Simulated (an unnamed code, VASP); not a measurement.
## SiRu in VASP and in the unnamed code

INCAR

```
SYSTEM = SiRu
  ALGO = Normal
  EDIFF = 1E-6
  ENCUT = 500
  GGA_COMPAT = .FALSE.
  ISIF = 2
  ISMEAR = -1
  LASPH = .TRUE.
  LCHARG = .TRUE.
  LELF = .TRUE.
  LREAL = .FALSE.
  LVHAR = .TRUE.
  LWAVE = .FALSE.
  NBANDS = 16
  NELM = 120
  PREC = Accurate
  SIGMA = 0.05
```

KPOINTS

```
k-points
0
G
  9 9 9
  0 0 0
```

Contents of POSCAR:

```
SiRu
1.0
    2.8965521778      0.0000000000      0.0000000000
    0.0000000000      2.8965521778      0.0000000000
    0.0000000000      0.0000000000      2.8965521778
Ru Si
1 1
Direct
    0.0000000000      0.0000000000      0.0000000000
    0.5000000000      0.5000000000      0.5000000000
```

File input.yaml:

```yaml
crystal:
  lattice:
    - [2.8965521778, 0.0, 0.0]
    - [0.0, 2.8965521778, 0.0]
    - [0.0, 0.0, 2.8965521778]
  atoms:
    - { symbol: Ru, position: [0.0, 0.0, 0.0] }
    - { symbol: Si, position: [0.5, 0.5, 0.5] }
kpoints:
  mp_grid: { grid: [9, 9, 9] }
scf:
  occupations: { method: fermi_dirac, width: 0.05 }
hamiltonian:
  xc: lda
  pseudopotentials: { kind: all_electron, lapw: { basis_error: 0.001 } }
output:
  forces: true
  stress: true
  eigenvalues: true
```

Change from the starting cell: volume scaled by 0.98.

Alike in both runs: task single point; functional LDA; k mesh 9 × 9 × 9; occupations fermi-dirac, width 0.05 eV; no spin polarisation.

|  | VASP | unnamed code |
| --- | --- | --- |
| version | VASP 6.6.1 | unnamed code |
| potentials or method | VASP PAW LDA potentials, release 64 (Ru_pv, Si), cutoff 500 eV | all-electron LAPW, scalar-relativistic |

|  | VASP | unnamed code | unnamed code less VASP |
| --- | --- | --- | --- |
| gap on the k mesh at the Fermi level (eV) | none | none | - |
| pressure (GPa) | 0.2 | -0.6 | -0.73 |

LDA's correlation is that of Perdew and Zunger in VASP and of Perdew and Wang (1992) in the unnamed code. A gap of «none» marks a metal or a gap that the smearing closes. The unnamed code ran all-electron here, and VASP with PAW potentials.

Time and hardware:

|  | VASP | unnamed code |
| --- | --- | --- |
| wall time | not given | 9.9 s |
| run on | 1 core | 1 thread |
| processor | AMD EPYC 7R43 (Zen 3) | Arm Neoverse N1 |
| launch command | `mpirun -np 1 vasp_std > vasp.out` | `dft run input.yaml --threads 1 --pin off --max-ram 3072MiB --backend cpu --events-out ev --progress --plain --runs-dir out` |

Each time is that of a single run on a shared host, so it is rough. A time includes anything else that the run computed. The unnamed code was a development build. These times show the scale of the cost.
